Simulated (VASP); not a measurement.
Set up this calculation in VASP 6.6.1, as the native input.

* Task: single point
* Functional: PBE
* Potentials or basis: VASP PAW PBE potentials, release 64 (Sr_sv, Ti_sv, O_h)
* Cutoff: 1340 eV
* k mesh: 4 × 4 × 2
* Occupations: gaussian, width 0.15 eV
* Spin: collinear spin
* Starting moments: [0.0, 1.0, 1.0, 0.0, 0.0, 0.0, 0.0] μB
* Dipole correction: no
* Further INCAR settings: ALGO = Normal; EDIFF = 1e-06; NBANDS = 42

The structure of SrTi2O4 lies in POSCAR:

```
SrTi2O4
1.0
    3.9364499418      0.0000000000      0.0000000000
   -1.9682249709      3.4090656503      0.0000000000
    0.0000000000      0.0000000000      9.0629886363
Sr Ti O
1 2 4
Direct
    0.0000000000      0.0000000000      0.5000000000
    0.0000000000      0.0000000000      0.1094050674
    0.0000000000      0.0000000000      0.8905949326
    0.3333333333      0.6666666667      0.5000000000
    0.6666666667      0.3333333333      0.5000000000
    0.3333333333      0.6666666667      0.0000000000
    0.6666666667      0.3333333333      0.0000000000
```

The cell was generated, and may not be a known phase.

The input as run:

INCAR

```
SYSTEM = SrTi2O4
ALGO     = Normal         ! electronic algorithm
EDIFF    = 1E-6           ! SCF threshold, eV
ENCUT    = 1340           ! plane-wave cutoff, eV
GGA      = PE             ! functional
GGA_COMPAT= .FALSE.      
ISIF     = 2              ! what is computed and relaxed
ISMEAR   = 0              ! smearing method
ISPIN    = 2              ! spin polarisation
LASPH    = .TRUE.         ! aspherical terms in the spheres
LCHARG   = .TRUE.         ! write CHGCAR
LELF     = .TRUE.         ! ELF
LMAXMIX  = 4              ! l up to which the mixer works
LORBIT   = 11             ! projections on sites
LREAL    = .FALSE.        ! projectors in reciprocal space
LVHAR    = .TRUE.       
LWAVE    = .FALSE.        ! write WAVECAR
MAGMOM   = 0 1 1 0 0 0 0  ! initial moments
NBANDS   = 42             ! bands
NELM     = 200            ! most SCF steps
PREC     = Accurate       ! precision mode
SIGMA    = 0.15           ! smearing width, eV
```

KPOINTS

```
k-points
0
G
  4 4 2
  0 0 0
```

Potentials or basis: VASP PAW PBE potentials, release 64 (Sr_sv, Ti_sv, O_h).

The run is started by

```sh
$ cat potpaw_PBE.64/Sr_sv/POTCAR potpaw_PBE.64/Ti_sv/POTCAR potpaw_PBE.64/O_h/POTCAR > POTCAR
$ mpirun -np 1 vasp_std > vasp.out
```

Results of the run:

```
Pressure                                              : 1.1 GPa
Largest force                                         : 0.561 eV/Å
Band gap on the k mesh                                : zero (filled and empty bands overlap)
Net moment                                            : 0.00 μB per cell
Valence electrons inside the program's atomic spheres : Sr 8.27; Ti 10.36; O 3.32, 3.29 (each value once)
```

Caveat: the k points lie up to 0.46 Å⁻¹ apart, too coarse for converged energies and pressures of a metal; atoms lie so close that the PAW spheres overlap strongly, which falsifies energies and pressures; semilocal functionals often make such compounds metallic where correlation or magnetic order opens a gap, which also shifts bond lengths.

Run time: 14 min on 1 thread of Intel(R) Xeon(R) Platinum 8259CL CPU @ 2.50GHz (Skylake/Cascade Lake), with other jobs on the host, peak memory 0.86 GiB.
